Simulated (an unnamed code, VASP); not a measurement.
## LiCl: VASP beside the unnamed code

```xyz
4
Lattice="3.9600 -3.9600 0.0000 3.9600 3.9600 0.0000 0.0000 0.0000 5.6003" Properties=species:S:1:pos:R:3 pbc="T T T"
Li    3.9600    0.0000    0.0000
Li    0.0000    0.0000    0.0000
Cl    3.9600   -1.9800    4.2002
Cl    3.9600    1.9800    1.4001
```

Change from the starting cell: ordered vacancies on the cation sites of cuprite (Cmme, No. 67).

Alike in both runs: task relaxation of cell and atoms; functional PBE; k mesh 4 × 4 × 4; occupations gaussian, width 0.1 eV; no spin polarisation.

|  | VASP | unnamed code |
| --- | --- | --- |
| version | VASP 6.6.1 | unnamed code |
| potentials or method | VASP PAW PBE potentials, release 64 (Li_sv, Cl) | scalar-relativistic, plane waves, PAW |
| plane-wave cutoff (eV) | 600 | 420 |
| valence electrons in the cell | 20 | 20 |

```tsv
	VASP	unnamed code	unnamed code less VASP
gap on the k mesh at the Fermi level, each at its own relaxed structure (eV)	4.85	4.85	+0.004
relaxed volume (Å³/atom)	28.83	28.14	-0.691
relaxed length of the cell vector where the two differ most in proportion (Å)	5.984	5.869	-0.1156
```

Noted on VASP's run: the cutoff is under 1.25 times that of the potentials, so the pressure is a little rough; the volume moved by over 15 %.

How long it took:

|  | VASP | unnamed code |
| --- | --- | --- |
| wall time | not given | 63 s |
| run on | 1 core | 1 thread |
| processor | Intel Xeon 6975P-C (Granite Rapids) | Arm Neoverse V1 |
| launch command | `mpirun -np 1 vasp_std > vasp.out` | `dft run input.yaml --threads 1 --pin off --max-ram 2048MiB --backend cpu --events-out ev --progress --plain --runs-dir out` |

Each run was timed once on a host shared with other jobs, which can slow it. The unnamed code's time covers its whole relaxation, of 18 steps. The unnamed code was a development build.
